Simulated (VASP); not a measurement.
A run of VASP 6.6.1 is set up as follows.

The input POSCAR:

```
In2Sb
1.0
    5.2526895993      0.0000000000      0.0000000000
   -2.6263447997      4.5489626312      0.0000000000
    0.0000000000      0.0000000000      6.2363148456
In Sb
4 2
Direct
    0.6666666667      0.3333333333      0.2500000000
    0.3333333333      0.6666666667      0.7500000000
    0.0000000000      0.0000000000      0.5000000000
    0.0000000000      0.0000000000      0.0000000000
    0.6666666667      0.3333333333      0.7500000000
    0.3333333333      0.6666666667      0.2500000000
```

Contents of INCAR.step1:

```
SYSTEM = In2Sb
  PREC = Accurate
  ENCUT = 520
  ISMEAR = 0
  SIGMA = 0.1
  LREAL = .False.
  LASPH = .True.
  NELM = 80
  NBANDS = 40
  GGA = PE
  ALGO = Normal
  EDIFF = 1E-4
  LWAVE = .True.
  LCHARG = .False.
```

File INCAR.step2:

```
SYSTEM = In2Sb
  PREC = Accurate
  ENCUT = 520
  EDIFF = 1E-7
  ISMEAR = 0
  SIGMA = 0.1
  LREAL = .False.
  LASPH = .True.
  NELM = 80
  ALGO = Normal
  ISIF = 2
  LWAVE = .False.
  LCHARG = .True.
  METAGGA = R2SCAN
  LMIXTAU = .True.
  LELF = .True.
  LVHAR = .True.
  NBANDS = 40
  ISTART = 1
```

KPOINTS

```
regular mesh
0
Gamma
  12 12 6
  0 0 0
```

Potentials or basis: VASP PAW PBE potentials, release 64 (In_d, Sb).

The run is started by

```console
$ cat potpaw_PBE.64/In_d/POTCAR potpaw_PBE.64/Sb/POTCAR > POTCAR
$ cp INCAR.step1 INCAR
$ mpirun -np 1 vasp_std > vasp.out
$ cp INCAR.step2 INCAR
$ mpirun -np 1 vasp_std > vasp.out
```

Problem. What does it give for the band gap on the k mesh?

Solution. Zero (bands 31 and 32 overlap by 2.62 eV).

Problem. Estimate the pressure.

Solution. 5.2 GPa.

Stress tensor (GPa, compression positive):
```
5.24 0.00 0.00
0.00 5.24 0.00
0.00 0.00 5.13
```

Caveat: the cell stands under pressure; the PAW data sets were made with another functional, which shifts forces and pressure a little; spin-orbit coupling is left out, which moves the levels of the heavy elements.

Timing: the r2SCAN single point behind this (6 atoms in its input) needed 37 min of wall time on one MPI rank of Intel Xeon Platinum 8259CL (Skylake/Cascade Lake). The host was shared with other jobs, which can slow a run.
